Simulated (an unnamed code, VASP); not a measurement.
**One calculation of BaCaF4, two programs**

The input POSCAR:

```
BaCaF4
1.0
    4.0706559646      0.0000000000      0.0000000000
    0.0000000000      4.0706559646      0.0000000000
    0.0000000000      0.0000000000      5.9647005680
Ba F Ca
1 4 1
Direct
    0.0000000000      0.0000000000      0.0000000000
    0.0000000000      0.5000000000      0.7227238450
    0.0000000000      0.5000000000      0.2772761550
    0.5000000000      0.0000000000      0.2772761550
    0.5000000000      0.0000000000      0.7227238450
    0.5000000000      0.5000000000      0.5000000000
```

Contents of INCAR.step1:

```
SYSTEM = BaCaF4
ALGO = Normal ; EDIFF = 1E-5
ENCUT = 520 ; GGA = PE
ISIF = 2 ; ISMEAR = 0
KPAR = 4 ; LASPH = .TRUE.
LREAL = .FALSE. ; LWAVE = .TRUE.
NBANDS = 33 ; NELM = 60
PREC = Accurate ; SIGMA = 0.01
```

File INCAR.step2:

```
SYSTEM = BaCaF4
ALGO = Normal ; EDIFF = 1E-6
ENCUT = 520 ; GGA = PE
HFSCREEN = 0.2079 ; ISIF = 2
ISMEAR = 0 ; ISTART = 1
KPAR = 4 ; LASPH = .TRUE.
LCHARG = .TRUE. ; LHFCALC = .TRUE.
LREAL = .FALSE. ; LVHAR = .TRUE.
LWAVE = .FALSE. ; NBANDS = 33
NELM = 60 ; PREC = Accurate
PRECFOCK = Fast ; SIGMA = 0.01
```

The input KPOINTS:

```
k-points
0
G
  4 4 4
  0 0 0
```

Input for the unnamed code:

```yaml
crystal:
  lattice:
    - [4.0706559646, 0.0, 0.0]
    - [0.0, 4.0706559646, 0.0]
    - [0.0, 0.0, 5.964700568]
  atoms:
    - { symbol: Ba, position: [0.0, 0.0, 0.0] }
    - { symbol: F, position: [0.0, 0.5, 0.722723845] }
    - { symbol: F, position: [0.0, 0.5, 0.277276155] }
    - { symbol: Ca, position: [0.5, 0.5, 0.5] }
    - { symbol: F, position: [0.5, 0.0, 0.277276155] }
    - { symbol: F, position: [0.5, 0.0, 0.722723845] }
kpoints:
  mp_grid: { grid: [4, 4, 4] }
  band_path:
    path:
      - [0.0, 0.0, 0.0]
      - [0.0, 0.5, 0.0]
      - [0.5, 0.5, 0.0]
      - [0.0, 0.0, 0.5]
      - [0.0, 0.5, 0.5]
      - [0.5, 0.5, 0.5]
      - [0.322917, 0.322917, -0.5]
    npoints: 1
hamiltonian:
  xc: hse06
scf:
  occupations: { method: fixed }
  n_extra_bands: 5
output:
  forces: true
  stress: true
  eigenvalues: true
  write_density: true
  write_potential: true
  elf: true
  volumetric_format: npy
```

Alike in both runs: task single point; functional HSE06; k mesh 4 × 4 × 4; no spin polarisation.

|  | VASP | unnamed code |
| --- | --- | --- |
| version | VASP 6.6.1 | unnamed code |
| potentials or method | VASP PAW PBE potentials, release 64 (Ba_sv, F, Ca_sv) | plane waves, PAW |
| plane-wave cutoff (eV) | 520 | 420 |
| occupations | gaussian, width 0.01 eV | fixed |
| valence electrons in the cell | 48 | 48 |

The unnamed code gave:

* gap on the k mesh at the Fermi level (eV): 8.21
* pressure (GPa): 0.7
* rms of the force components (eV/Å): 0.038

Which values does VASP return?

gap on the k mesh at the Fermi level (eV): 8.14; pressure (GPa): 1.6; rms of the force components (eV/Å): 0.009.

The unnamed code's warnings: stress exchange threshold loose, stress scf threshold loose.

Spin-orbit coupling is off throughout.

Cost of the runs:

|  | unnamed code | VASP |
| --- | --- | --- |
| wall time | 60 s | not given |
| run on | 4 threads | 4 cores (one MPI rank each) |
| processor | Arm Neoverse V2 | Intel Xeon Platinum 8488C (Sapphire Rapids) |
| launch command | `dft run input.yaml --threads 4 --pin off --max-ram 6451MiB --backend cpu --events-out ev --progress --plain --runs-dir out` | `mpirun -np 4 vasp_std > vasp.out` |

Each run was timed once on a shared host, so it is rough. A time includes anything else that the run computed. The unnamed code was a development build. These times show the scale of the cost.
